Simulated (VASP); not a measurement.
Runs of VASP 6.6.1 on MgI2. It takes space group P-3m1 (No. 164, trigonal). Conventional cell: a = 4.157 Å, b = 4.157 Å, c = 6.876 Å, α = 90.00°, β = 90.00°, γ = 120.00°. Within 3.8 Å of Mg (site symmetry -3m) lie 6 I at 2.92 Å. I (site symmetry 3m) has 3 Mg at 2.92 Å within 3.8 Å. 

| level | k mesh | cutoff (eV) | smearing | grid for exact exchange (PRECFOCK) | share of exact exchange | screening parameter | gap on the mesh (eV) | pressure (GPa) | largest force (eV/Å) |
| --- | --- | --- | --- | --- | --- | --- | --- | --- | --- |
| PBE | 4 × 4 × 4 | 600 | gaussian 0.01 eV | - | - | - | 3.51 | 1.2 | 0.01 |
| PBE | 6 × 6 × 4 | 600 | methfessel-paxton 0.2 eV | - | - | - | 3.51 | 1.1 | - |
| PBE-based screened hybrid with 40 % exact exchange | 6 × 6 × 2 | 520 | gaussian 0.01 eV | Normal | 0.4 | 0.1 1/Å | 5.62 | (a) | 0.21 |
| PBE-based screened hybrid with 75 % exact exchange | 6 × 6 × 2 | 520 | gaussian 0.01 eV | Normal | 0.75 | 0.3 1/Å | 5.83 | (b) | 0.33 |
| PBE | 6 × 6 × 4 | 520 | gaussian 0.01 eV | - | - | - | 3.51 | 1.1 | - |

Alike in all rows: task single point; potentials or basis VASP PAW PBE potentials, release 64 (Mg, I); no spin polarisation; cell as given.

Question: Fill in the values left out.

Answer: (a) -0.3; (b) -1.0.

Caveats: some runs use coarse meshes; spin-orbit coupling is left out, which moves the levels of the heavy elements; this functional lacks dispersion, which binds layers or chains, so the pressure and a relaxed spacing across them are unreliable (at least some runs); the PAW data sets were made with another functional, which shifts forces and pressure a little (at least some runs).

A k mesh can miss the band edges, and the runs leave out spin-orbit coupling on I.

Run times: 5 timed runs behind this (inputs of 3 atoms) needed 21 s to 44 min of wall time each (median 56 s), on one MPI rank of AMD EPYC 7R43 (Zen 3) or Intel Xeon 8481C. Launch command: `mpirun -np 1 vasp_std > vasp.out`. The hosts were shared, so the times are rough.
